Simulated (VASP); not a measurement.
Si (a cell with a defect), 17 atoms in the cell. The cell holds a defect, 17 atoms: a = 7.679 Å, b = 7.679 Å, c = 7.679 Å, α = 60.00°, β = 60.00°, γ = 60.00°. 

| Item | Value |
| --- | --- |
| Program | VASP 6.6.1 |
| Task | single point |
| Functional | PBE |
| Dispersion | D3(BJ) |
| Potentials or basis | VASP PAW PBE potentials, release 64 (Si) |
| Cutoff | 400 eV |
| k mesh | 2 × 2 × 2 |
| Occupations | gaussian, width 0.05 eV |
| Spin | no spin polarisation |
| Dipole correction | no |
| Further INCAR settings | ALGO = Normal; EDIFF = 1e-06; NBANDS = 48 |

Potentials or basis: VASP PAW PBE potentials, release 64 (Si).

Run with:

```sh
$ cat potpaw_PBE.64/Si/POTCAR > POTCAR
$ mpirun -np 1 vasp_std > vasp.out
```

Hardware: 1 thread of Intel Xeon 8481C, on a shared host.

**Question.** How long does it take, and how much memory?

**Answer.** Wall time 100 s on 1 thread of Intel Xeon 8481C, with other jobs on the host, peak memory 0.34 GiB. Counts: scf iterations 14, k points 8.
